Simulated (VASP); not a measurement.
Wanted: the native input for a VASP 6.6.1 run.

```
Task                   : single point
Functional             : PBEsol
Potentials or basis    : VASP PAW PBE potentials, release 64 (Co)
Cutoff                 : 600 eV
k mesh                 : 6 × 6 × 4
Occupations            : fermi-dirac, width 0.1 eV
Spin                   : collinear spin, antiferromagnetic start
Starting moments       : [2.5, -2.5] μB
Dipole correction      : no
Further INCAR settings : ALGO = Normal; EDIFF = 1e-06; NBANDS = 20
```

The structure of Co lies in POSCAR:

```
Co
1.0
    2.4873650000      0.0000000000      0.0000000000
   -1.2436820000      2.1541210000      0.0000000000
    0.0000000000      0.0000000000      4.0632900000
Co
2
Direct
    0.6666666667      0.3333333333      0.2598610000
    0.3333333333      0.6666666667      0.7401390000
```

These files were run (other wordings do the same):

INCAR

```
SYSTEM = Co
  PREC = Accurate
  ENCUT = 600
  EDIFF = 1E-6
  ISMEAR = -1
  SIGMA = 0.1
  LREAL = .FALSE.
  LASPH = .TRUE.
  NELM = 200
  ALGO = Normal
  ISIF = 2
  LWAVE = .FALSE.
  LCHARG = .FALSE.
  ISPIN = 2
  MAGMOM = 2.5 -2.5
  LORBIT = 11
  LMAXMIX = 4
  GGA = PS
  NBANDS = 20
  GGA_COMPAT = .FALSE.
```

KPOINTS

```
Automatic mesh
0
G
  6 6 4
  0 0 0
```

Potentials or basis: VASP PAW PBE potentials, release 64 (Co).

Command:

```console
$ cat potpaw_PBE.64/Co/POTCAR > POTCAR
$ mpirun -np 1 vasp_std > vasp.out
```

Results of the run:

* Pressure: -16.4 GPa
* Largest force: 0.574 eV/Å
* Band gap on the k mesh: zero (filled and empty bands overlap)
* Net moment: 0.00 μB per cell
* Site moments: Co +0.90, -0.90 μB
* Valence electrons inside the program's atomic spheres: Co 8.27

Caveat: the k points lie up to 0.49 Å⁻¹ apart, too coarse for converged energies and pressures of a metal; the antiferromagnetic order is the one typed at the start, and another may lie lower; the PAW data sets were made with another functional, which shifts forces and pressure a little.

It took 26 s on 1 thread of Intel Xeon 8481C, with other jobs on the host, peak memory 0.15 GiB.
